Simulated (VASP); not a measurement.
A run of VASP 6.6.1 is set up as follows.

Contents of INCAR:

```
ALGO     = Normal         # electronic algorithm
EDIFF    = 1E-6           # SCF threshold, eV
ENCUT    = 520            # plane-wave cutoff, eV
GGA      = PS             # functional
GGA_COMPAT= F            
ISIF     = 2              # what is computed and relaxed
ISMEAR   = -1             # smearing method
LASPH    = T              # aspherical terms in the spheres
LCHARG   = F              # write CHGCAR
LREAL    = Auto         
LWAVE    = F              # write WAVECAR
NBANDS   = 231            # bands
NELECT   = 384.0        
NELM     = 120            # most SCF steps
PREC     = Accurate       # precision mode
SIGMA    = 0.05           # smearing width, eV
```

The input KPOINTS:

```
k-points
0
Gamma
  1 1 1
```

The input POSCAR:

```
Si23O48
1.0
    8.3886930000      0.0000000000      0.0000000000
    0.0000000000      8.3886930000      0.0000000000
    0.0000000000      0.0000000000      8.0356430000
Si O
23 48
Direct
    0.9997540000      0.9998830000      0.0008920000
    0.9997510000      0.9998810000      0.3332570000
    0.9997490000      0.9998820000      0.6656240000
    0.9997580000      0.4998810000      0.9996490000
    0.9997530000      0.4998790000      0.3332590000
    0.9997560000      0.4998820000      0.6668710000
    0.4997550000      0.9998800000      0.9996500000
    0.4997570000      0.9998840000      0.3332580000
    0.4997620000      0.9998810000      0.6668690000
    0.4997480000      0.4998850000      0.0136560000
    0.4997550000      0.4998790000      0.6528640000
    0.2520790000      0.2522060000      0.1712300000
    0.2520710000      0.2521970000      0.4952980000
    0.2503970000      0.2505200000      0.8332620000
    0.2580790000      0.7415520000      0.1655140000
    0.2580870000      0.7415480000      0.5010050000
    0.2534980000      0.7461360000      0.8332570000
    0.7414270000      0.2582160000      0.1655090000
    0.7414250000      0.2582120000      0.5010040000
    0.7460090000      0.2536340000      0.8332580000
    0.7474280000      0.7475540000      0.1712260000
    0.7474320000      0.7475550000      0.4952940000
    0.7491120000      0.7492400000      0.8332610000
    0.1528360000      0.1529650000      0.0001150000
    0.1468080000      0.1469370000      0.3332590000
    0.1528330000      0.1529610000      0.6664060000
    0.1467630000      0.6558310000      0.9964430000
    0.1514690000      0.6529050000      0.3332610000
    0.1467590000      0.6558330000      0.6700730000
    0.6557000000      0.1469000000      0.9964430000
    0.6527720000      0.1516050000      0.3332520000
    0.6557010000      0.1468940000      0.6700760000
    0.6554700000      0.6556040000      0.9997530000
    0.6617760000      0.6619160000      0.3332620000
    0.6554700000      0.6556060000      0.6667670000
    0.3440380000      0.3441580000      0.9997600000
    0.3377290000      0.3378440000      0.3332680000
    0.3440340000      0.3441550000      0.6667660000
    0.3438100000      0.8528660000      0.9964410000
    0.3467370000      0.8481560000      0.3332600000
    0.3438120000      0.8528650000      0.6700740000
    0.8527520000      0.3439350000      0.9964400000
    0.8480430000      0.3468550000      0.3332520000
    0.8527470000      0.3439350000      0.6700770000
    0.8466720000      0.8467980000      0.0001140000
    0.8526940000      0.8528290000      0.3332600000
    0.8466730000      0.8467980000      0.6664070000
    0.0948800000      0.4029950000      0.1655600000
    0.0948750000      0.4029910000      0.5009590000
    0.0982390000      0.4044600000      0.8332600000
    0.0976270000      0.9020080000      0.1650500000
    0.0976190000      0.9020140000      0.5014690000
    0.0959050000      0.9037280000      0.8332580000
    0.6038190000      0.3958560000      0.1504080000
    0.6038100000      0.3958480000      0.5161000000
    0.5959100000      0.4037250000      0.8332570000
    0.5966430000      0.9047570000      0.1655610000
    0.5966460000      0.9047610000      0.5009560000
    0.5951790000      0.9014030000      0.8332590000
    0.4028660000      0.0950030000      0.1655610000
    0.4028670000      0.0950010000      0.5009590000
    0.4043350000      0.0983590000      0.8332580000
    0.3956960000      0.6039190000      0.1504160000
    0.3956980000      0.6039130000      0.5161090000
    0.4035910000      0.5960370000      0.8332570000
    0.9018870000      0.0977550000      0.1650480000
    0.9018770000      0.0977570000      0.5014670000
    0.9036000000      0.0960340000      0.8332570000
    0.9046330000      0.5967690000      0.1655610000
    0.9046330000      0.5967700000      0.5009570000
    0.9012760000      0.5953040000      0.8332610000
```

Potentials or basis: VASP PAW PBE potentials, release 64 (Si, O).

Command:

```bash
$ cat potpaw_PBE.64/Si/POTCAR potpaw_PBE.64/O/POTCAR > POTCAR
$ mpirun -np 1 vasp_gam > vasp.out
```

Q: What does it give for the largest force?

A: 0.120 eV/Å.

Forces in eV/Å, atoms in the order of the input:
```
Si   0.000  0.000 -0.006
Si   0.001  0.000  0.000
Si   0.001 -0.001  0.006
Si   0.000  0.001 -0.001
Si   0.001  0.000  0.000
Si   0.001  0.000  0.000
Si   0.000  0.000 -0.001
Si   0.000  0.000  0.000
Si   0.000  0.000  0.000
Si   0.000  0.000 -0.012
Si  -0.001  0.000  0.013
Si  -0.018 -0.018 -0.067
Si  -0.017 -0.017  0.066
Si   0.001  0.001 -0.001
Si  -0.060  0.061  0.035
Si  -0.060  0.061 -0.034
Si  -0.015  0.017  0.000
Si   0.060 -0.059  0.035
Si   0.060 -0.060 -0.035
Si   0.017 -0.016  0.000
Si   0.018  0.017 -0.067
Si   0.018  0.018  0.067
Si   0.000  0.000  0.000
O   -0.015 -0.015  0.009
O   -0.011 -0.011  0.000
O   -0.015 -0.014 -0.008
O   -0.025 -0.014 -0.002
O   -0.025 -0.009  0.001
O   -0.025 -0.014  0.002
O   -0.013 -0.024 -0.002
O   -0.008 -0.026  0.001
O   -0.014 -0.024  0.001
O   -0.034 -0.033 -0.006
O   -0.084 -0.086  0.000
O   -0.033 -0.034  0.005
O    0.033  0.033 -0.007
O    0.084  0.085 -0.001
O    0.033  0.034  0.007
O    0.015  0.025 -0.002
O    0.008  0.026 -0.001
O    0.014  0.024  0.002
O    0.023  0.014 -0.002
O    0.026  0.009  0.000
O    0.023  0.014  0.001
O    0.017  0.017  0.010
O    0.010  0.010  0.000
O    0.017  0.017 -0.008
O    0.024 -0.030 -0.001
O    0.024 -0.029  0.001
O    0.019 -0.028  0.000
O    0.031 -0.031  0.005
O    0.032 -0.031 -0.006
O    0.025 -0.024  0.001
O   -0.016  0.015  0.004
O   -0.014  0.014 -0.003
O   -0.014  0.015  0.001
O    0.028 -0.026 -0.002
O    0.028 -0.026  0.002
O    0.028 -0.021  0.000
O   -0.029  0.024 -0.002
O   -0.029  0.024  0.002
O   -0.029  0.020  0.001
O    0.016 -0.015  0.004
O    0.016 -0.014 -0.003
O    0.014 -0.014  0.001
O   -0.030  0.030  0.005
O   -0.029  0.031 -0.005
O   -0.026  0.025  0.001
O   -0.026  0.028 -0.002
O   -0.027  0.028  0.002
O   -0.021  0.028 -0.002
```

Caveat: the k points lie up to 0.78 Å⁻¹ apart; the cell carries a net charge on a neutralising background, which shifts energy and pressure; the PAW data sets were made with another functional, which shifts forces and pressure a little.

The PBEsol single point behind this (71 atoms in its input) took 3.7 min of wall time on one MPI rank of AMD EPYC 7R13 (Zen 3). The host was shared with other jobs, which can slow a run.
